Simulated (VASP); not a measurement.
# I (Pm-3m) in VASP: relaxation of cell and atoms with LDA

Aim: the relaxation of cell and atoms of I with LDA.

Program: VASP 6.6.1. These are calculated values, not measurements. Logs are shortened: lines on timing, memory, paths and dates and some standing lists are left out, and cuts for length are marked.

### Step 1. The cell of the first run

It takes space group Pm-3m (No. 221, cubic). Conventional cell: a = 2.339 Å, b = 2.339 Å, c = 2.339 Å, α = 90.00°, β = 90.00°, γ = 90.00°. Within 3.1 Å of I (site symmetry m-3m) lie 6 I at 2.34 Å.

### Step 2. Relaxation of cell and atoms, LDA, target pressure 290 GPa, at which the enthalpy is minimised

Input file INCAR:

```
  PREC = Accurate
  ENCUT = 500
  EDIFF = 1E-7
  ISMEAR = -1
  SIGMA = 0.05
  LREAL = False
  LASPH = True
  NELM = 120
  ALGO = Normal
  ISIF = 3
  LWAVE = False
  LCHARG = False
  GGA = CA
  IBRION = 2
  NSW = 60
  EDIFFG = -0.005
  PSTRESS = 2900.0
  GGA_COMPAT = False
  NELMIN = 4
```

Input file KPOINTS:

```
regular mesh
0
Gamma
  15 15 15
```

Input file POSCAR:

```
I
1.0
    2.3386075382      0.0000000000      0.0000000000
    0.0000000000      2.3386075382      0.0000000000
    0.0000000000      0.0000000000      2.3386075382
I
1
Direct
    0.0000000000      0.0000000000      0.0000000000
```

Potentials or basis: VASP PAW LDA potentials, release 64 (I).

Started as:

```
cat potpaw_LDA.64/I/POTCAR > POTCAR
mpirun -np 1 vasp_std > vasp.out
```

OUTCAR:

```text
PREC = Accurate
   ENCUT = 500
   EDIFF = 1E-7
   ISMEAR = -1
   LREAL = False
   LASPH = True
   NELM = 120
   ISIF = 3
   GGA = CA
   IBRION = 2
   NSW = 60
   EDIFFG = -0.005
   PSTRESS = 2900.0
   NELMIN = 4

 ion  position               nearest neighbor table
   1  0.000  0.000  0.000-

  LATTYP: Found a simple cubic cell.
 ALAT       =     2.3386075382

  Lattice vectors:

 A1 = (   2.3386075382,   0.0000000000,   0.0000000000)
 A2 = (   0.0000000000,   2.3386075382,   0.0000000000)
 A3 = (   0.0000000000,   0.0000000000,   2.3386075382)

Analysis of symmetry for initial positions (statically):
=====================================================================
 Subroutine PRICEL returns:
 Original cell was already a primitive cell.

 Routine SETGRP: Setting up the symmetry group for a
 simple cubic supercell.

 Subroutine GETGRP returns: Found 48 space group operations
 (whereof 48 operations were pure point group operations)
 out of a pool of 48 trial point group operations.

The static configuration has the point symmetry O_h .

Analysis of symmetry for dynamics (positions and initial velocities):
=====================================================================
 Subroutine PRICEL returns:
 Original cell was already a primitive cell.

 Routine SETGRP: Setting up the symmetry group for a
 simple cubic supercell.

 Subroutine GETGRP returns: Found 48 space group operations
 (whereof 48 operations were pure point group operations)
 out of a pool of 48 trial point group operations.

The dynamic configuration has the point symmetry O_h .

 Subroutine INISYM returns: Found 48 space group operations
 (whereof 48 operations are pure point group operations),
 and found     1 'primitive' translations

----------------------------------------------------------------------------------------

                                     Primitive cell

  volume of cell :      12.7900

  direct lattice vectors                    reciprocal lattice vectors
     2.338607538  0.000000000  0.000000000     0.427604882  0.000000000  0.000000000
     0.000000000  2.338607538  0.000000000     0.000000000  0.427604882  0.000000000
     0.000000000  0.000000000  2.338607538     0.000000000  0.000000000  0.427604882

  length of vectors
     2.338607538  2.338607538  2.338607538     0.427604882  0.427604882  0.427604882

  position of ions in fractional coordinates (direct lattice)
     0.000000000  0.000000000  0.000000000

  ion indices of the primitive-cell ions
   primitive index   ion index
                 1           1

----------------------------------------------------------------------------------------

 KPOINTS: regular mesh

Automatic generation of k-mesh.
 Grid dimensions read from file:
 generate k-points for:   15   15   15

 Generating k-lattice:

  Cartesian coordinates                     Fractional coordinates (reciprocal lattice)
     0.028506992  0.000000000  0.000000000     0.066666667  0.000000000  0.000000000
     0.000000000  0.028506992  0.000000000     0.000000000  0.066666667  0.000000000
     0.000000000  0.000000000  0.028506992     0.000000000  0.000000000  0.066666667

  Length of vectors
     0.028506992  0.028506992  0.028506992

  Shift w.r.t. Gamma in fractional coordinates (k-lattice)
     0.000000000  0.000000000  0.000000000

 Subroutine IBZKPT returns following result:
 ===========================================

 Found    120 irreducible k-points:

 Following reciprocal coordinates:
            Coordinates               Weight
  0.000000  0.000000  0.000000      1.000000
  0.066667  0.000000  0.000000      6.000000
  0.133333  0.000000  0.000000      6.000000
  0.200000  0.000000  0.000000      6.000000
  0.266667  0.000000  0.000000      6.000000
  0.333333  0.000000  0.000000      6.000000
[... 16 lines left out ...]
  0.266667  0.200000  0.000000     24.000000
  0.333333  0.200000  0.000000     24.000000
 [... further k-points ...]
   k-points           NKPTS =    120   k-points in BZ     NKDIM =    120   number of bands    NBANDS=      7
   number of dos      NEDOS =    301   number of ions     NIONS =      1
   total plane-waves  NPLWV =   5832
   dimension x,y,z NGX =    18 NGY =   18 NGZ =   18
   dimension x,y,z NGXF=    36 NGYF=   36 NGZF=   36
   ions per type =               1
   NGX,Y,Z   is equivalent  to a cutoff of  12.80, 12.80, 12.80 a.u.
   NGXF,Y,Z  is equivalent  to a cutoff of  25.59, 25.59, 25.59 a.u.
 SYSTEM =  unknown system
   PREC   = accura    normal or accurate (medium, high low for compatibility)
   ISTART =      0    job   : 0-new  1-cont  2-samecut
   ICHARG =      2    charge: 1-file 2-atom 10-const
   ISPIN  =      1    spin polarized calculation?
   LNONCOLLINEAR =      F non collinear calculations
   LSORBIT =      F    spin-orbit coupling
   LASPH  =      T    aspherical Exc in radial PAW
   ENCUT  =  500.0 eV  36.75 Ry    6.06 a.u.   4.26  4.26  4.26*2*pi/ulx,y,z
   NELM   =    120;   NELMIN=  4; NELMDL= -5     # of ELM steps
   EDIFF  = 0.1E-06   stopping-criterion for ELM
   LREAL  =      F    real-space projection
   EDIFFG = -.5E-02   stopping-criterion for IOM
   NSW    =     60    number of steps for IOM
   IBRION =      2    ionic relax: 0-MD 1-quasi-New 2-CG
   NFREE  =      1    steps in history (QN), initial steepest desc. (CG)
   ISIF   =      3    stress and relaxation
   ISYM   =      2    0-nonsym 1-usesym 2-fastsym
   POTIM  = 0.5000    time-step for ionic-motion
   TEBEG  =    0.0;   TEEND  =   0.0 temperature during run
   PSTRESS= 2900.0 pullay stress
   NELECT =       7.0000    total number of electrons
   NUPDOWN=      -1.0000    fix difference up-down
   EMIN   =  10.00;   EMAX   =-10.00  energy-range for DOS
   EFERMI =   0.00;   METHOD = LEGACY
   ISMEAR =    -1;   SIGMA  =   0.05  broadening in eV -4-tet -1-fermi 0-gaus
   EFERMI_NEDOS =   21; number of points for ismear=-14 and -15
   IALGO  =     38    algorithm
   IMIX   =      4    mixing-type and parameters
     AMIX     =   0.40;   BMIX     =  1.00
     AMIX_MAG =   1.60;   BMIX_MAG =  1.00
  volume/ion in A,a.u.               =      12.79        86.31
  Fermi-wavevector in a.u.,A,eV,Ry     =   1.339112  2.530554 24.398244  1.793220
  Thomas-Fermi vector in A             =   2.467529
   LORBIT       =      0    0 simple, 1 ext, 2 COOP (PROOUT), +10 PAW based schemes
   GGA     = CA    functional components
   LHFCALC =     F    Hartree Fock is set to
   AEXX    =    0.0000 exact exchange contribution
   IVDW    =     0    specifies the selected vdW correction
   LEPSILON=     F    determine dielectric tensor
   LRPA    =     F    only Hartree local field effects (RPA)
 conjugate gradient relaxation of ions
 non-spin polarized calculation
  energy-cutoff  :      500.00
  volume of cell :       12.79
 maximum number of plane-waves:       341
 NGX is ok and might be reduce to    18

--------------------------------------- Ionic step        1  -------------------------------------------

 number of electron       6.9999999 magnetization

 Free energy of the ion-electron system (eV)
  ---------------------------------------------------
  ext. energy  EPLUGINS =         0.00000000
  ---------------------------------------------------
  free energy    TOTEN  =         9.16588972 eV

  energy without entropy =        9.17033696  energy(sigma->0) =        9.16811334

------------------------ aborting loop because EDIFF is reached ----------------------------------------

  FORCE on cell =-STRESS in cart. coord.  units (eV):
  Direction    XX          YY          ZZ          XY          YZ          ZX
  --------------------------------------------------------------------------------------
  -------------------------------------------------------------------------------------
  Total       28.6552258     28.6552258     28.6552258      0.0000000      0.0000000     -0.0000000
  in kB     3589.5696294   3589.5696294   3589.5696294      0.0000000      0.0000000     -0.0000000
  external PRESSURE =     689.5696294 kB  Pullay stress =    2900.0000000 kB
[... 90 lines left out ...]
  FREE ENERGIE OF THE ION-ELECTRON SYSTEM (eV)
  ---------------------------------------------------
  free  energy   TOTEN  =         6.5095275743 eV

  energy  without entropy=        6.5149149520  energy(sigma->0) =        6.51222126

  enthalpy is  TOTEN    =        32.1807063136 eV   P V=       25.6711787393

[... ionic steps 4 to 11 ...]

--------------------------------------- Ionic step       12  -------------------------------------------

 number of electron       7.0000001 magnetization

------------------------ aborting loop because EDIFF is reached ----------------------------------------

  FORCE on cell =-STRESS in cart. coord.  units (eV):
  Direction    XX          YY          ZZ          XY          YZ          ZX
  --------------------------------------------------------------------------------------
  -------------------------------------------------------------------------------------
  Total       24.7931364     24.7931364     24.7931364     -0.0000000     -0.0000000      0.0000000
  in kB     2901.4716734   2901.4716734   2901.4716734     -0.0000000     -0.0000000      0.0000000
  external PRESSURE =       1.4716734 kB  Pullay stress =    2900.0000000 kB
[... 59 lines left out ...]
  enthalpy is  TOTEN    =        32.1301736912 eV   P V=       24.7875051002

--------------------------------------- Ionic step       14  -------------------------------------------

 number of electron       7.0000001 magnetization

 Free energy of the ion-electron system (eV)
  ---------------------------------------------------
  ext. energy  EPLUGINS =         0.00000000
  ---------------------------------------------------
  free energy    TOTEN  =         7.34589650 eV

  energy without entropy =        7.34981178  energy(sigma->0) =        7.34785414

 E-fermi :  23.6995     XC(G=0): -13.7286

 val. band max:       23.6376808248   @ k =   0.2000   0.0667   0.0667
 cond. band min:      23.7021491330   @ k =   0.0667   0.0000   0.0000
 fundamental gap:      0.0644683082
 Fermi energy:        23.6994967810

 k-point     1 :       0.0000    0.0000    0.0000
  band No.  band energies     occupation
      1      -2.5233      2.00000
      2      23.5645      1.87395
      3      23.5645      1.87395
      4      23.5645      1.87395
      5      27.7183      0.00000
      6      27.7183      0.00000
      7      33.6414      0.00000
[... 221 lines left out ...]
 k-point    24 :       0.3333    0.2000    0.0000
  band No.  band energies     occupation
      1       1.5540      2.00000
      2      12.0178      2.00000
      3      19.3319      2.00000
      4      27.8607      0.00000
      5      28.8232      0.00000
      6      31.3340      0.00000
      7      36.3308      0.00000

 [... further k-points ...]

------------------------ aborting loop because EDIFF is reached ----------------------------------------

  FORCE on cell =-STRESS in cart. coord.  units (eV):
  Direction    XX          YY          ZZ          XY          YZ          ZX
  --------------------------------------------------------------------------------------
  -------------------------------------------------------------------------------------
  Total       24.7837912     24.7837912     24.7837912     -0.0000000     -0.0000000      0.0000000
  in kB     2899.9432157   2899.9432157   2899.9432157     -0.0000000     -0.0000000      0.0000000
  external PRESSURE =      -0.0567843 kB  Pullay stress =    2900.0000000 kB
[... 16 lines left out ...]
  FREE ENERGIE OF THE ION-ELECTRON SYSTEM (eV)
  ---------------------------------------------------
  free  energy   TOTEN  =         7.3458964965 eV

  energy  without entropy=        7.3498117771  energy(sigma->0) =        7.34785414

  enthalpy is  TOTEN    =        32.1301729923 eV   P V=       24.7842764958

 reached required accuracy - stopping structural energy minimisation
```

Run time: 31 s. Hardware: 1 thread of Intel Xeon 8481C, shared host; peak memory 0.12 GiB.

Results:

| Property | Result |
| --- | --- |
| Free energy | 7.3459 eV |
| Relaxed volume | 13.69 Å³/atom |
| Relaxed cell | a = 2.392 Å, b = 2.392 Å, c = 2.392 Å, α = 90.00°, β = 90.00°, γ = 90.00° |
| Space group after relaxing (to 0.1 Å) | Pm-3m (No. 221) |
| Energy change on relaxing (the run minimises the enthalpy) | -1820.0 meV/atom |
| Ionic steps | 14 |
| Pressure after relaxing | 290.0 GPa |
| Band gap on the k mesh | zero (an odd number of electrons rules out a gap without spin polarisation) |

The path:
| step | energy change (eV) | largest force (eV/Å) | pressure (GPa) | volume (Å³) |
| --- | --- | --- | --- | --- |
| 1 | 0.0000 | 0.0000 | 358.96 | 12.79 |
| 2 | -10.1485 | 0.0000 | 31.04 | 25.93 |
| 3 | -2.6564 | 0.0000 | 258.01 | 14.18 |
| 4 | -1.8312 | 0.0000 | 289.56 | 13.70 |
| 5 | -1.7975 | 0.0000 | 290.88 | 13.68 |
| 6 | -1.8005 | 0.0000 | 290.77 | 13.68 |
| 7 | -1.8096 | 0.0000 | 290.41 | 13.69 |
| 8 | -1.8098 | 0.0000 | 290.40 | 13.69 |
| 9 | -1.8102 | 0.0000 | 290.38 | 13.69 |
| 10 | -1.8111 | 0.0000 | 290.35 | 13.69 |
| 11 | -1.8128 | 0.0000 | 290.28 | 13.69 |
| 12 | -1.8163 | 0.0000 | 290.15 | 13.69 |
| 13 | -1.8232 | 0.0000 | 289.87 | 13.69 |
| 14 | -1.8200 | 0.0000 | 289.99 | 13.69 |

Final structure:
```cif
data_structure
_symmetry_space_group_name_H-M 'P 1'
_symmetry_Int_Tables_number 1
_cell_length_a 2.3924
_cell_length_b 2.3924
_cell_length_c 2.3924
_cell_angle_alpha 90.000
_cell_angle_beta 90.000
_cell_angle_gamma 90.000
_cell_volume 13.69
loop_
_atom_site_label
_atom_site_type_symbol
_atom_site_fract_x
_atom_site_fract_y
_atom_site_fract_z
_atom_site_occupancy
I1 I 0.00000 0.00000 0.00000 1
```

Levels at points of the mesh, in eV from the Fermi level:
```tsv
k point	band 2	band 3	band 4	band 5	band 6	band 7
(0.00, 0.00, 0.00)	-0.13	-0.13	-0.13	4.02	4.02	9.94
```

Caveat: the cell is relaxed towards a set pressure, so the run minimises the enthalpy, not the energy; spin-orbit coupling is left out, which moves the levels of the heavy elements; an odd number of electrons without spin polarisation forces a metal; a magnetic or distorted state may lie lower.

The gap in the log of VASP goes by the Fermi energy; the results here count the filled bands.